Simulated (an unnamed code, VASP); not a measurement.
Two plane-wave programs on CaO

The input POSCAR:

```
CaO
1.0
    0.0000000000      2.4535000000      2.4535000000
    2.4535000000      0.0000000000      2.4535000000
    2.4535000000      2.4535000000      0.0000000000
Ca O
1 1
Direct
    0.0000000000      0.0000000000      0.0000000000
    0.5000000000      0.5000000000      0.5000000000
```

File INCAR.step1:

```
PREC     = Accurate       # precision mode
ENCUT    = 600            # plane-wave cutoff, eV
ISMEAR   = 0              # smearing method
SIGMA    = 0.02           # smearing width, eV
LREAL    = False          # projectors in reciprocal space
LASPH    = True           # aspherical terms in the spheres
NELM     = 100            # most SCF steps
GGA      = PE             # functional
ALGO     = Normal         # electronic algorithm
EDIFF    = 1E-4           # SCF threshold, eV
LWAVE    = True           # write WAVECAR
LCHARG   = False          # write CHGCAR
```

Contents of INCAR.step2:

```
PREC     = Accurate       # precision mode
ENCUT    = 600            # plane-wave cutoff, eV
EDIFF    = 1E-7           # SCF threshold, eV
ISMEAR   = 0              # smearing method
SIGMA    = 0.02           # smearing width, eV
LREAL    = False          # projectors in reciprocal space
LASPH    = True           # aspherical terms in the spheres
NELM     = 100            # most SCF steps
ALGO     = Normal         # electronic algorithm
ISIF     = 3              # what is computed and relaxed
LWAVE    = False          # write WAVECAR
LCHARG   = False          # write CHGCAR
METAGGA  = R2SCAN         # meta-GGA
LMIXTAU  = True         
IBRION   = 2              # ionic algorithm
NSW      = 100            # ionic steps
EDIFFG   = -0.002         # ionic threshold
ISTART   = 1
```

Contents of KPOINTS:

```
regular mesh
0
Gamma
  8 8 8
```

Input for the unnamed code:

```yaml
crystal:
  lattice:
    - [0.0, 2.4535, 2.4535]
    - [2.4535, 0.0, 2.4535]
    - [2.4535, 2.4535, 0.0]
  atoms:
    - { symbol: Ca, position: [0.0, 0.0, 0.0] }
    - { symbol: O, position: [0.5, 0.5, 0.5] }
basis:
  ecutwfc: 500
kpoints:
  mp_grid: { grid: [8, 8, 8] }
hamiltonian:
  xc: r2scan
  pseudopotentials: { kind: paw, paw: { folder: soft_1 } }
scf:
  occupations: { method: gaussian, width: 0.02 }
output:
  forces: true
  stress: true
  eigenvalues: true
  write_density: true
  write_potential: true
  elf: true
  volumetric_format: npy
relax:
  adjacent_minimum: "off"
  f_tol: 0.002
  max_steps: 80
  cell: { stress_tol: 0.02 }
```

Alike in both runs: task relaxation of cell and atoms; functional r2SCAN; k mesh 8 × 8 × 8; occupations gaussian, width 0.02 eV; no spin polarisation.

```csv
,VASP,unnamed code
version,VASP 6.6.1,unnamed code
potentials or method,"VASP PAW PBE potentials, release 64 (Ca_sv, O)","scalar-relativistic, plane waves, PAW"
plane-wave cutoff (eV),600,500
valence electrons in the cell,16,16
```

The unnamed code gave:

| Property | Result |
| --- | --- |
| gap on the k mesh at the Fermi level, each at its own relaxed structure (eV) | 4.20 |
| relaxed volume (Å³/atom) | 13.78 |
| relaxed length of the cell vector where the two differ most in proportion (Å) | 3.391 |

Estimate VASP's values.

gap on the k mesh at the Fermi level, each at its own relaxed structure (eV): 4.19; relaxed volume (Å³/atom): 13.89; relaxed length of the cell vector where the two differ most in proportion (Å): 3.399.

VASP's potentials were made for PBE, not for r2SCAN.

How long it took:

- unnamed code: 2.9 s of wall time on 2 threads of an Intel Xeon 6975P-C (Granite Rapids), started by `dft run input.yaml --threads 2 --pin off --max-ram 6144MiB --backend cpu --events-out ev --progress --plain --runs-dir out`.

Each time is that of a single run on a shared host, so it is rough. The unnamed code's time covers its whole relaxation, of 5 steps. The unnamed code was a development build.
